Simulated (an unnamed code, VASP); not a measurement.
**One calculation of Ag, two programs**

```
CELL_PARAMETERS angstrom
1.46316 0.84476 7.15630
-1.46316 0.84476 7.15630
0.00000 -1.68951 7.15630
ATOMIC_POSITIONS crystal
Ag 0.22228 0.22228 0.22228
Ag 0.77772 0.77772 0.77772
Ag 0.00000 0.00000 0.00000
```

Alike in both runs: task single point; functional PBE; k mesh 10 × 10 × 10; occupations fermi-dirac, width 0.05 eV; no spin polarisation.

|  | VASP | unnamed code |
| --- | --- | --- |
| version | VASP 6.6.1 | unnamed code |
| potentials or method | VASP PAW PBE potentials, release 64 (Ag) | unnamed-code PAW |
| plane-wave cutoff (eV) | 520 | 420 |
| valence electrons in the cell | 33 | 57 |

VASP gave:

```
gap on the k mesh at the Fermi level (eV)                     : none
pressure (GPa)                                                : 1.1
traceless stress, the component that is largest in VASP (GPa) : -0.35
```

What did the unnamed code give for the same quantities?

gap on the k mesh at the Fermi level (eV): none; pressure (GPa): 1.2; traceless stress, the component that is largest in VASP (GPa): -0.35.

A gap of «none» marks a metal or a gap that the smearing closes. The functional is the same, so the differences come from potentials, cutoffs and numerics. VASP's potentials hold 33 valence electrons a cell and the unnamed code's 57, so a difference there can come from the potentials and not from the codes.

Cost of the runs:

- unnamed code: 4.3 s of wall time on 2 threads of an Arm Neoverse V1, started by `dft run input.yaml --threads 2 --pin off --max-ram 5120MiB --backend cpu --events-out ev --progress --plain --runs-dir out`.

Each time is that of a single run on a shared host, so it is rough. A run may also have computed things that aren't shown. The unnamed code was a development build.
